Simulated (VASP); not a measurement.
Runs of VASP 6.6.1 on AgCl (Chlorargyrite). It takes space group Fm-3m (No. 225, cubic). The conventional cell has a = 5.546 Å, b = 5.546 Å, c = 5.546 Å, α = 90.00°, β = 90.00°, γ = 90.00°. Within 3.7 Å of Ag (site symmetry m-3m) lie 6 Cl at 2.77 Å. Within 3.7 Å of Cl (site symmetry m-3m) lie 6 Ag at 2.77 Å. 

```csv
level,k mesh,cutoff (eV),gap on the mesh (eV),pressure (GPa)
PBE,8 × 8 × 8,500,(b),(c)
PBEsol,4 × 4 × 4,500,0.73,(a)
r2SCAN,4 × 4 × 4,550,1.42,0.0
PBE,4 × 4 × 4,500,0.90,1.6
```

Alike in all rows: task single point; potentials or basis VASP PAW PBE potentials, release 64 (Ag, Cl); no spin polarisation; cell as given; smearing gaussian 0.01 eV.

Fill in the values left out.

(a) -2.6; (b) 0.91; (c) 1.5.

Caveats: some runs use coarse meshes; the PAW data sets were made with another functional, which shifts forces and pressure a little (some runs).

A k mesh can miss the band edges, and the runs leave out spin-orbit coupling on Ag.

Wall time of the runs with 2 atoms in the input: PBEsol single point, 4.1 s; PBE single point (2 runs), 4.4 to 9.1 s each; r2SCAN single point, 20 s. They ran on one MPI rank of Intel Xeon 6975P-C (Granite Rapids). Each time covers all that its run computed. The hosts were shared, so the times are rough.
